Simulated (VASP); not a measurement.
# Si2Ni (P-3m1) in VASP: further runs

Si2Ni is run at these levels: PBE; tasks: single point.

All numbers are computed with VASP 6.6.1; they aren't measurements. Logs are shortened: lines on timing, memory, paths and dates and some standing lists are left out, and cuts for length are marked.

## (1) The cell of the first run

It takes space group P-3m1 (No. 164, trigonal). The conventional cell has a = 3.851 Å, b = 3.851 Å, c = 10.934 Å, α = 90.00°, β = 90.00°, γ = 120.00°. Si (site symmetry 3m) has 4 Ni at 2.36 Å and 6 Si at 2.72 Å within 3.1 Å. Si (site symmetry 3m) has 3 Ni at 2.36 Å and 3 Si at 2.72 Å within 3.1 Å. Within 3.1 Å of Si (site symmetry 3m) lie 4 Ni at 2.36 Å and 6 Si at 2.72 Å. Within 3.1 Å of Ni (site symmetry 3m) lie 7 Si at 2.36 Å. Within 3.1 Å of Ni (site symmetry -3m) lie 8 Si at 2.36 Å.

## (2) Single point, PBE (the distance across one plane changed)

INCAR

```
  ALGO = Normal
  EDIFF = 1E-7
  ENCUT = 520
  GGA = PE
  ISIF = 2
  ISMEAR = 0
  LASPH = T
  LCHARG = F
  LREAL = F
  LWAVE = F
  NBANDS = 37
  NELM = 80
  PREC = Accurate
  SIGMA = 0.15
```

KPOINTS

```
k-points
0
Gamma
  14 14 5
```

POSCAR

```
Si2Ni
1.0
    2.7234129136     -2.7234129136      0.0000000000
    2.7234129136      0.0000000000     -2.7234129136
    6.3128512311      6.3128512311      6.3128512311
Si Ni
6 3
Direct
    0.6666666667      0.6666666667      0.3595208344
    1.0000000000      0.0000000000      0.0719156711
    0.3333333333      0.3333333333      0.6471259976
    0.6666666667      0.6666666667      0.7909285793
    1.0000000000      1.0000000000      0.5033234160
    0.3333333333      0.3333333333      0.2157182527
    0.0000000000      0.0000000000      0.7190272885
    0.3333333333      0.3333333333      0.4314221252
    0.6666666667      0.6666666667      0.1438169619
```

Potentials or basis: VASP PAW PBE potentials, release 64 (Si, Ni).

Launch:

```
cat potpaw_PBE.64/Si/POTCAR potpaw_PBE.64/Ni/POTCAR > POTCAR
mpirun -np 1 vasp_std > vasp.out
```

OUTCAR:

```text
EDIFF = 1E-7
   ENCUT = 520
   GGA = PE
   ISIF = 2
   ISMEAR = 0
   LASPH = T
   LREAL = F
   NELM = 80
   PREC = Accurate

 ion  position               nearest neighbor table
   1  0.667  0.667  0.360-   8 2.36   8 2.36   8 2.36   9 2.36   5 2.72   5 2.72   5 2.72   6 2.72
                             6 2.72   6 2.72
   2  0.000  0.000  0.072-   9 2.36   9 2.36   9 2.36   6 2.72   6 2.72   6 2.72
   3  0.333  0.333  0.647-   8 2.36   7 2.36   7 2.36   7 2.36   5 2.72   5 2.72   5 2.72   4 2.72
                             4 2.72   4 2.72
   4  0.667  0.667  0.791-   7 2.36   7 2.36   7 2.36   3 2.72   3 2.72   3 2.72
   5  0.000  0.000  0.503-   8 2.36   8 2.36   8 2.36   7 2.36   1 2.72   3 2.72   3 2.72   1 2.72
                             3 2.72   1 2.72
   6  0.333  0.333  0.216-   9 2.36   9 2.36   9 2.36   8 2.36   2 2.72   2 2.72   2 2.72   1 2.72
                             1 2.72   1 2.72
   7  0.000  0.000  0.719-   4 2.36   4 2.36   4 2.36   3 2.36   3 2.36   3 2.36   5 2.36
   8  0.333  0.333  0.431-   3 2.36   5 2.36   1 2.36   1 2.36   5 2.36   5 2.36   1 2.36   6 2.36

   9  0.667  0.667  0.144-   6 2.36   6 2.36   2 2.36   2 2.36   2 2.36   6 2.36   1 2.36

  LATTYP: Found a hexagonal cell.
 ALAT       =     3.8514874784
 C/A-ratio  =     2.8389496615

  Lattice vectors:

 A1 = (  -2.7234129136,   0.0000000000,   2.7234129136)
 A2 = (   2.7234129136,  -2.7234129136,   0.0000000000)
 A3 = (   6.3128512311,   6.3128512311,   6.3128512311)

Analysis of symmetry for initial positions (statically):
=====================================================================
 Subroutine PRICEL returns:
 Original cell was already a primitive cell.

 Routine SETGRP: Setting up the symmetry group for a
 hexagonal supercell.

 Subroutine GETGRP returns: Found 12 space group operations
 (whereof  6 operations were pure point group operations)
 out of a pool of 24 trial point group operations.

The static configuration has the point symmetry C_3v.
 The point group associated with its full space group is D_3d.

Analysis of symmetry for dynamics (positions and initial velocities):
=====================================================================
 Subroutine PRICEL returns:
 Original cell was already a primitive cell.

 Routine SETGRP: Setting up the symmetry group for a
 hexagonal supercell.

 Subroutine GETGRP returns: Found 12 space group operations
 (whereof  6 operations were pure point group operations)
 out of a pool of 24 trial point group operations.

The dynamic configuration has the point symmetry C_3v.
 The point group associated with its full space group is D_3d.

 Subroutine INISYM returns: Found 12 space group operations
 (whereof  6 operations are pure point group operations),
 and found     1 'primitive' translations

----------------------------------------------------------------------------------------

                                     Primitive cell

  volume of cell :     140.4668

  direct lattice vectors                    reciprocal lattice vectors
     2.723412914 -2.723412914  0.000000000     0.122395444 -0.244790888  0.122395444
     2.723412914  0.000000000 -2.723412914     0.122395444  0.122395444 -0.244790888
     6.312851231  6.312851231  6.312851231     0.052802343  0.052802343  0.052802343

  length of vectors
     3.851487478  3.851487478 10.934179073     0.299806385  0.299806385  0.091456340

  position of ions in fractional coordinates (direct lattice)
     0.666666667  0.666666667  0.359520834
     0.000000000  0.000000000  0.071915671
     0.333333333  0.333333333  0.647125998
     0.666666667  0.666666667  0.790928579
     0.000000000  0.000000000  0.503323416
     0.333333333  0.333333333  0.215718253
     0.000000000  0.000000000  0.719027289
     0.333333333  0.333333333  0.431422125
     0.666666667  0.666666667  0.143816962

  ion indices of the primitive-cell ions
   primitive index   ion index
                 1           1
                 2           2
                 3           3
                 4           4
                 5           5
                 6           6
                 7           7
                 8           8
                 9           9

----------------------------------------------------------------------------------------

 KPOINTS: k-points

Automatic generation of k-mesh.
 Grid dimensions read from file:
 generate k-points for:   14   14    5

 Generating k-lattice:

  Cartesian coordinates                     Fractional coordinates (reciprocal lattice)
     0.008742532 -0.017485063  0.008742532     0.071428571  0.000000000  0.000000000
     0.008742532  0.008742532 -0.017485063     0.000000000  0.071428571  0.000000000
     0.010560469  0.010560469  0.010560469     0.000000000  0.000000000  0.200000000

  Length of vectors
     0.021414742  0.021414742  0.018291268

  Shift w.r.t. Gamma in fractional coordinates (k-lattice)
     0.000000000  0.000000000  0.000000000

 Subroutine IBZKPT returns following result:
 ===========================================

 Found    104 irreducible k-points:

 Following reciprocal coordinates:
            Coordinates               Weight
  0.000000  0.000000  0.000000      1.000000
  0.071429  0.000000  0.000000      6.000000
  0.142857  0.000000  0.000000      6.000000
  0.214286  0.000000  0.000000      6.000000
  0.285714  0.000000  0.000000      6.000000
  0.357143  0.000000  0.000000      6.000000
[... 16 lines left out ...]
 -0.428571  0.285714  0.000000      6.000000
 -0.357143  0.285714  0.000000      6.000000
 [... further k-points ...]
   k-points           NKPTS =    104   k-points in BZ     NKDIM =    104   number of bands    NBANDS=     37
   number of dos      NEDOS =    301   number of ions     NIONS =      9
   total plane-waves  NPLWV =  75600
   dimension x,y,z NGX =    30 NGY =   30 NGZ =   84
   dimension x,y,z NGXF=    60 NGYF=   60 NGZF=  168
   ions per type =               6   3
   NGX,Y,Z   is equivalent  to a cutoff of  12.95, 12.95, 12.77 a.u.
   NGXF,Y,Z  is equivalent  to a cutoff of  25.90, 25.90, 25.54 a.u.
 SYSTEM =  unknown system
   PREC   = accura    normal or accurate (medium, high low for compatibility)
   ISTART =      0    job   : 0-new  1-cont  2-samecut
   ICHARG =      2    charge: 1-file 2-atom 10-const
   ISPIN  =      1    spin polarized calculation?
   LNONCOLLINEAR =      F non collinear calculations
   LSORBIT =      F    spin-orbit coupling
   LASPH  =      T    aspherical Exc in radial PAW
   ENCUT  =  520.0 eV  38.22 Ry    6.18 a.u.   7.16  7.16 20.33*2*pi/ulx,y,z
   NELM   =     80;   NELMIN=  2; NELMDL= -5     # of ELM steps
   EDIFF  = 0.1E-06   stopping-criterion for ELM
   LREAL  =      F    real-space projection
   EDIFFG = 0.1E-05   stopping-criterion for IOM
   NSW    =      0    number of steps for IOM
   IBRION =     -1    ionic relax: 0-MD 1-quasi-New 2-CG
   NFREE  =      0    steps in history (QN), initial steepest desc. (CG)
   ISIF   =      2    stress and relaxation
   ISYM   =      2    0-nonsym 1-usesym 2-fastsym
   POTIM  = 0.5000    time-step for ionic-motion
   TEBEG  =    0.0;   TEEND  =   0.0 temperature during run
   PSTRESS=    0.0 pullay stress
   NELECT =      54.0000    total number of electrons
   NUPDOWN=      -1.0000    fix difference up-down
   EMIN   =  10.00;   EMAX   =-10.00  energy-range for DOS
   EFERMI =   0.00;   METHOD = LEGACY
   ISMEAR =     0;   SIGMA  =   0.15  broadening in eV -4-tet -1-fermi 0-gaus
   EFERMI_NEDOS =   21; number of points for ismear=-14 and -15
   IALGO  =     38    algorithm
   IMIX   =      4    mixing-type and parameters
     AMIX     =   0.40;   BMIX     =  1.00
     AMIX_MAG =   1.60;   BMIX_MAG =  1.00
  volume/ion in A,a.u.               =      15.61       105.32
  Fermi-wavevector in a.u.,A,eV,Ry     =   1.190369  2.249471 19.279150  1.416978
  Thomas-Fermi vector in A             =   2.326455
   LORBIT       =      0    0 simple, 1 ext, 2 COOP (PROOUT), +10 PAW based schemes
   GGA     = PE    functional components
   LHFCALC =     F    Hartree Fock is set to
   AEXX    =    0.0000 exact exchange contribution
   IVDW    =     0    specifies the selected vdW correction
   LEPSILON=     F    determine dielectric tensor
   LRPA    =     F    only Hartree local field effects (RPA)
 non-spin polarized calculation
 Gauss-broadening in eV      SIGMA  =   0.15
  energy-cutoff  :      520.00
  volume of cell :      140.47
 maximum number of plane-waves:      3813
 NGX is ok and might be reduce to    30

 number of electron      53.9999986 magnetization

 Free energy of the ion-electron system (eV)
  ---------------------------------------------------
  ext. energy  EPLUGINS =         0.00000000
  ---------------------------------------------------
  free energy    TOTEN  =       -50.63084256 eV

  energy without entropy =      -50.59509296  energy(sigma->0) =      -50.61296776

 E-fermi :   7.8102     XC(G=0): -10.6586

 val. band max:        7.8055500940   @ k =   0.3571   0.0000   0.4000
 cond. band min:       7.8121525369   @ k =   0.5000   0.0714   0.4000
 fundamental gap:      0.0066024429
 Fermi energy:         7.8101593056

 k-point     1 :       0.0000    0.0000    0.0000
  band No.  band energies     occupation
      1      -5.2618      2.00000
      2      -4.0572      2.00000
      3      -2.8012      2.00000
      4      -0.2222      2.00000
      5       1.2915      2.00000
      6       3.0256      2.00000
[... 29 lines left out ...]
     36      10.9182      0.00000
     37      10.9182      0.00000

 k-point     2 :       0.0714    0.0000    0.0000
  band No.  band energies     occupation
      1      -5.1961      2.00000
      2      -3.9932      2.00000
      3      -2.7365      2.00000
      4      -0.1833      2.00000
      5       1.3061      2.00000
      6       2.8876      2.00000
[... 29 lines left out ...]
     36      11.2229      0.00000
     37      11.5188      0.00000

 k-point     3 :       0.1429    0.0000    0.0000
  band No.  band energies     occupation
      1      -4.9997      2.00000
      2      -3.8025      2.00000
      3      -2.5439      2.00000
      4      -0.0750      2.00000
      5       1.3246      2.00000
      6       2.5079      2.00000
[... 29 lines left out ...]
     36      11.6343      0.00000
     37      11.9408      0.00000

 k-point     4 :       0.2143    0.0000    0.0000
  band No.  band energies     occupation
      1      -4.6749      2.00000
      2      -3.4886      2.00000
      3      -2.2289      2.00000
      4       0.0646      2.00000
      5       1.2362      2.00000
      6       2.0035      2.00000
[... 29 lines left out ...]
     36      11.6897      0.00000
     37      12.5409      0.00000
[... 683 lines left out ...]
      1      -2.2361      2.00000
      2      -1.5696      2.00000
      3      -1.0970      2.00000
      4      -0.5596      2.00000
      5       0.1158      2.00000
      6       0.1246      2.00000
[... 29 lines left out ...]
     36      12.8364      0.00000
     37      13.1376      0.00000

 k-point    23 :      -0.4286    0.2857    0.0000
  band No.  band energies     occupation
      1      -2.2846      2.00000
      2      -1.3659      2.00000
      3      -0.8719      2.00000
      4      -0.6875      2.00000
      5      -0.0504      2.00000
      6       0.1528      2.00000
[... 29 lines left out ...]
     36      12.7397      0.00000
     37      13.0952      0.00000

 k-point    24 :      -0.3571    0.2857    0.0000
  band No.  band energies     occupation
      1      -1.6255      2.00000
      2      -1.5418      2.00000
      3      -0.9470      2.00000
      4      -0.8282      2.00000
      5      -0.0790      2.00000
      6       0.0609      2.00000
[... 29 lines left out ...]
     36      12.5101      0.00000
     37      12.9841      0.00000

 [... further k-points ...]

------------------------ aborting loop because EDIFF is reached ----------------------------------------

  FORCE on cell =-STRESS in cart. coord.  units (eV):
  Direction    XX          YY          ZZ          XY          YZ          ZX
  --------------------------------------------------------------------------------------
  -------------------------------------------------------------------------------------
  Total       -3.5201259     -3.5201259     -3.5201259      0.4092946      0.4092946      0.4092946
  in kB      -40.1508717    -40.1508717    -40.1508717      4.6684514      4.6684514      4.6684514
  external PRESSURE =     -40.1508717 kB  Pullay stress =       0.0000000 kB

 VOLUME and BASIS-vectors are now :
 -----------------------------------------------------------------------------
  energy-cutoff  :      520.00
  volume of cell :      140.47
      direct lattice vectors                 reciprocal lattice vectors
     2.723412914 -2.723412914  0.000000000     0.122395444 -0.244790888  0.122395444
     2.723412914  0.000000000 -2.723412914     0.122395444  0.122395444 -0.244790888
     6.312851231  6.312851231  6.312851231     0.052802343  0.052802343  0.052802343

 POSITION                                       TOTAL-FORCE (eV/Angst)
 -----------------------------------------------------------------------------------
      5.90082      0.45399      0.45399        -0.227556     -0.227556     -0.227556
      0.45399      0.45399      0.45399         0.046691      0.046691      0.046691
      5.90082      3.17741      3.17741         0.283827      0.283827      0.283827
      8.62423      3.17741      3.17741        -0.046691     -0.046691     -0.046691
      3.17741      3.17741      3.17741         0.227556      0.227556      0.227556
      3.17741      0.45399      0.45399        -0.283827     -0.283827     -0.283827
      4.53911      4.53911      4.53911        -0.134833     -0.134833     -0.134833
      4.53911      1.81570      1.81570         0.000000      0.000000      0.000000
      4.53911     -0.90771     -0.90771         0.134833      0.134833      0.134833
 -----------------------------------------------------------------------------------
    total drift:                                0.000001      0.000001      0.000001

  FREE ENERGIE OF THE ION-ELECTRON SYSTEM (eV)
  ---------------------------------------------------
  free  energy   TOTEN  =       -50.6308425581 eV

  energy  without entropy=      -50.5950929584  energy(sigma->0) =      -50.61296776
```

Run time: 8.6 min. Hardware: 1 thread of Intel Xeon 6975P-C (Granite Rapids), shared host; peak memory 0.52 GiB.

What came out:

```
Free energy            : -50.6308 eV
Pressure               : -4.0 GPa
Largest force          : 0.492 eV/Å
Band gap on the k mesh : zero (bands 27 and 28 overlap by 2.11 eV)
```

Forces in eV/Å, atoms in the order of the input:
```
Si  -0.228 -0.228 -0.228
Si   0.047  0.047  0.047
Si   0.284  0.284  0.284
Si  -0.047 -0.047 -0.047
Si   0.228  0.228  0.228
Si  -0.284 -0.284 -0.284
Ni  -0.135 -0.135 -0.135
Ni   0.000  0.000  0.000
Ni   0.135  0.135  0.135
```

Caveat: the cell differs from its parent crystal (the distance across one plane changed); the cell stands under tension. Spin polarisation is off, so any magnetic state and its effect on volume and gap are missing.

## (3) Single point, PBE (the distance across one plane changed)

INCAR

```
PREC = Accurate
ENCUT = 520
EDIFF = 1E-6
ISMEAR = 0
SIGMA = 0.15
LREAL = False
LASPH = True
NELM = 80
ALGO = Normal
ISIF = 2
LWAVE = False
LCHARG = True
GGA = PE
LELF = True
LVHAR = True
NBANDS = 37
```

KPOINTS

```
regular mesh
0
Gamma
  14 14 5
```

POSCAR

```
Si2Ni
1.0
    2.7234129136     -2.7234129136      0.0000000000
    2.7234129136      0.0000000000     -2.7234129136
    6.6015263657      6.6015263657      6.6015263657
Si Ni
6 3
Direct
    0.6666666667      0.6666666667      0.3437995118
    1.0000000000      0.0000000000      0.0687709035
    0.3333333333      0.3333333333      0.6188281201
    0.6666666667      0.6666666667      0.7563424243
    1.0000000000      1.0000000000      0.4813138160
    0.3333333333      0.3333333333      0.2062852077
    0.0000000000      0.0000000000      0.6875852722
    0.3333333333      0.3333333333      0.4125566639
    0.6666666667      0.6666666667      0.1375280556
```

Potentials or basis: VASP PAW PBE potentials, release 64 (Si, Ni).

Launch:

```
cat potpaw_PBE.64/Si/POTCAR potpaw_PBE.64/Ni/POTCAR > POTCAR
mpirun -np 1 vasp_std > vasp.out
```

It took 7.7 min on 1 thread of Intel Xeon 6975P-C (Granite Rapids), shared host; peak memory 0.55 GiB.

It converged, with:

```yaml
Free_energy: -50.5130 eV
Pressure: -3.9 GPa
Largest_force: 0.541 eV/Å
Band_gap_on_the_k_mesh: zero (bands 27 and 28 overlap by 2.01 eV)
```

Forces in eV/Å, atoms in the order of the input:
```
Si  -0.217 -0.217 -0.217
Si   0.205  0.205  0.205
Si   0.312  0.312  0.312
Si  -0.205 -0.205 -0.205
Si   0.217  0.217  0.217
Si  -0.312 -0.312 -0.312
Ni  -0.118 -0.118 -0.118
Ni   0.000  0.000  0.000
Ni   0.118  0.118  0.118
```

Stress tensor (GPa, compression positive):
```
-3.92  0.41  0.41
 0.41 -3.92  0.41
 0.41  0.41 -3.92
```

Levels at points of the mesh, in eV from the Fermi level:
```csv
k point,band 25,band 26,band 27,band 28,band 29,band 30
"(0.00, 0.00, 0.00)",0.67,0.82,0.92,1.75,2.02,2.02
"(0.50, 0.00, 0.00)",-1.61,-1.56,-1.45,-0.25,0.26,0.77
```

Caveat: the cell differs from its parent crystal (the distance across one plane changed); the cell stands under tension. Spin polarisation is off, so any magnetic state and its effect on volume and gap are missing.
